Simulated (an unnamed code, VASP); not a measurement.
**Y3NbO in VASP and in the unnamed code**

```
Y Nb O
1.0
     5.46929    0.00000    0.00000
    -2.73464    4.73654    0.00000
     0.00000    0.00000    4.19948
Y Nb O
3 1 1
Direct
  0.50000 0.00000 0.50000
  0.00000 0.50000 0.50000
  0.50000 0.50000 0.50000
  0.00000 0.00000 0.50000
  0.00000 0.00000 0.00000
```

Alike in both runs: task relaxation of cell and atoms; functional PBE; k mesh 6 × 6 × 4; occupations gaussian, width 0.1 eV; no spin polarisation.

|  | VASP | unnamed code |
| --- | --- | --- |
| version | VASP 6.6.1 | unnamed code |
| potentials or method | VASP PAW PBE potentials, release 64 (Y_sv, Nb_sv, O), cutoff 600 eV | scalar-relativistic, plane waves, PAW |
| valence electrons in the cell | 52 | 52 |

The unnamed code gave:

```
gap on the k mesh at the Fermi level, each at its own relaxed structure (eV)  : none
relaxed volume (Å³/atom)                                                      : 29.22
relaxed length of the cell vector where the two differ most in proportion (Å) : 6.634
```

Which values does VASP return?

gap on the k mesh at the Fermi level, each at its own relaxed structure (eV): none; relaxed volume (Å³/atom): 29.09; relaxed length of the cell vector where the two differ most in proportion (Å): 6.622.

A gap of «none» marks a metal or a gap that the smearing closes.

The k mesh is coarse, so the values compare programs but aren't converged. Noted on VASP's run: the volume moved by over 15 %.

Cost of the runs:

- unnamed code: 46 s of wall time on 1 thread of an Arm Neoverse V2, started by `dft run input.yaml --threads 1 --pin off --max-ram 2560MiB --backend cpu --events-out ev --progress --plain --runs-dir out`.

Each time is that of a single run on a shared host, so it is rough. The unnamed code's time covers its whole relaxation, of 10 steps. The unnamed code was a development build. These times show the scale of the cost.
